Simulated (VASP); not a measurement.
# CoSn (F-43m) in VASP: notebook, part 2 of 2

VASP 6.6.1.

### 3 Relaxation of cell and atoms, PBE

The input, INCAR:

```
  PREC = Accurate
  ENCUT = 600
  EDIFF = 1E-6
  ISMEAR = 0
  SIGMA = 0.1
  LREAL = F
  LASPH = T
  NELM = 100
  ALGO = Fast
  ISIF = 3
  LWAVE = F
  LCHARG = F
  GGA = PE
  IBRION = 2
  NSW = 100
  EDIFFG = -0.01
```

The input, KPOINTS:

```
Automatic mesh
0
Gamma
  16 16 16
```

The input, POSCAR:

```
CoSn
1.0
    0.0000000000      2.8638362972      2.8638362972
    2.8638362972      0.0000000000      2.8638362972
    2.8638362972      2.8638362972      0.0000000000
Co Sn
1 1
Direct
    0.0000000000      0.0000000000      0.0000000000
    0.2500000000      0.2500000000      0.2500000000
```

Potentials or basis: VASP PAW PBE potentials, release 64 (Co, Sn_d).

Command:

```bash
$ cat potpaw_PBE.64/Co/POTCAR potpaw_PBE.64/Sn_d/POTCAR > POTCAR
$ mpirun -np 1 vasp_std > vasp.out
```

OUTCAR:

```text
PREC = Accurate
   ENCUT = 600
   EDIFF = 1E-6
   ISMEAR = 0
   LREAL = F
   LASPH = T
   NELM = 100
   ISIF = 3
   GGA = PE
   IBRION = 2
   NSW = 100
   EDIFFG = -0.01

 ion  position               nearest neighbor table
   1  0.000  0.000  0.000-   2 2.48   2 2.48   2 2.48   2 2.48
   2  0.250  0.250  0.250-   1 2.48   1 2.48   1 2.48   1 2.48

  LATTYP: Found a face centered cubic cell.
 ALAT       =     5.7276725944

  Lattice vectors:

[... 622 lines left out ...]

  FORCE on cell =-STRESS in cart. coord.  units (eV):
  Direction    XX          YY          ZZ          XY          YZ          ZX
  --------------------------------------------------------------------------------------
  -------------------------------------------------------------------------------------
  Total        0.0103517      0.0103517      0.0103517      0.0000000     -0.0000000     -0.0000000
  in kB        0.3530582      0.3530582      0.3530582      0.0000000     -0.0000000     -0.0000000
  external PRESSURE =       0.3530582 kB  Pullay stress =       0.0000000 kB

 VOLUME and BASIS-vectors are now :
 -----------------------------------------------------------------------------
  energy-cutoff  :      600.00
  volume of cell :       46.98
      direct lattice vectors                 reciprocal lattice vectors
     0.000000000  2.863836297  2.863836297    -0.174590985  0.174590985  0.174590985
     2.863836297  0.000000000  2.863836297     0.174590985 -0.174590985  0.174590985
     2.863836297  2.863836297  0.000000000     0.174590985  0.174590985 -0.174590985

 POSITION                                       TOTAL-FORCE (eV/Angst)
 -----------------------------------------------------------------------------------
      0.00000      0.00000      0.00000         0.000000      0.000000      0.000000
      1.43192      1.43192      1.43192        -0.000000     -0.000000     -0.000000
 -----------------------------------------------------------------------------------
    total drift:                                0.000001      0.000001      0.000001

  FREE ENERGIE OF THE ION-ELECTRON SYSTEM (eV)
  ---------------------------------------------------
  free  energy   TOTEN  =        -9.4085046107 eV

  energy  without entropy=       -9.4002331155  energy(sigma->0) =       -9.40436886

 reached required accuracy - stopping structural energy minimisation
```

OSZICAR:

```text
N       E                     dE             d eps       ncg     rms          rms(c)
DAV:   1     0.160999837142E+03    0.16100E+03   -0.12385E+04  4350   0.230E+03
DAV:   2     0.274276317799E+01   -0.15826E+03   -0.15603E+03  4357   0.435E+02
DAV:   3    -0.954983980071E+01   -0.12293E+02   -0.12215E+02  5064   0.128E+02
DAV:   4    -0.987067470482E+01   -0.32083E+00   -0.32077E+00  5403   0.212E+01
DAV:   5    -0.988725109835E+01   -0.16576E-01   -0.16576E-01  6517   0.420E+00    0.768E+00
RMM:   6    -0.129474364771E+02   -0.30602E+01   -0.16265E+01  4350   0.424E+01    0.158E+01
RMM:   7    -0.942711683960E+01    0.35203E+01   -0.58455E+00  4479   0.297E+01    0.139E+00
RMM:   8    -0.941210721767E+01    0.15010E-01   -0.33298E-01  4485   0.538E+00    0.113E+00
RMM:   9    -0.940932705017E+01    0.27802E-02   -0.69932E-02  4426   0.364E+00    0.522E-01
RMM:  10    -0.940820528027E+01    0.11218E-02   -0.16547E-02  4805   0.118E+00    0.965E-02
RMM:  11    -0.940847161856E+01   -0.26634E-03   -0.30224E-03  5170   0.713E-01    0.127E-01
RMM:  12    -0.940846600070E+01    0.56179E-05   -0.12798E-03  5343   0.314E-01    0.176E-02
RMM:  13    -0.940849846550E+01   -0.32465E-04   -0.30583E-04  5781   0.140E-01    0.154E-02
RMM:  14    -0.940850518882E+01   -0.67233E-05   -0.69743E-05  4531   0.730E-02    0.193E-02
RMM:  15    -0.940850417954E+01    0.10093E-05   -0.23730E-05  3994   0.576E-02    0.834E-03
RMM:  16    -0.940850454381E+01   -0.36427E-06   -0.10691E-05  4332   0.238E-02    0.313E-03
RMM:  17    -0.940850461068E+01   -0.66865E-07   -0.16642E-06  3043   0.122E-02
   1 F= -.94085046E+01 E0= -.94043689E+01  d E =-.940850E+01
```

Run time: 42 s. Hardware: 1 thread of Intel Xeon 6975P-C (Granite Rapids), shared host; peak memory 0.28 GiB.

Results:

```
Free energy             : -9.4085 eV
Pressure after relaxing : 0.0 GPa
Band gap on the k mesh  : zero (an odd number of electrons rules out a gap without spin polarisation)
```

Final structure:
```yaml
crystal:
  lattice:
    - [0.00000, 2.86384, 2.86384]
    - [2.86384, 0.00000, 2.86384]
    - [2.86384, 2.86384, 0.00000]
  atoms:
    - { symbol: Co, position: [0.00000, 0.00000, 0.00000] }
    - { symbol: Sn, position: [0.25000, 0.25000, 0.25000] }
```

Levels at points of the mesh, in eV from the Fermi level:
| k point | band 8 | band 9 | band 10 | band 11 | band 12 | band 13 | band 14 | band 15 |
| --- | --- | --- | --- | --- | --- | --- | --- | --- |
| (0.00, 0.00, 0.00) | -1.48 | -1.48 | -0.54 | -0.54 | 5.52 | 5.52 | 5.52 | 7.28 |
| (0.50, 0.00, 0.00) | -1.33 | -1.33 | -0.50 | -0.50 | -0.36 | 3.45 | 3.45 | 6.55 |
| (0.50, 0.50, 0.00) | -0.84 | -0.84 | -0.75 | -0.47 | -0.19 | 0.86 | 0.86 | 5.09 |

Caveat: the relaxation stopped at its first step, so nothing moved; spin-orbit coupling is left out, which moves the levels of the heavy elements; the run has no spin polarisation. Spin polarisation is off, so any magnetic state and its effect on volume and gap are missing.
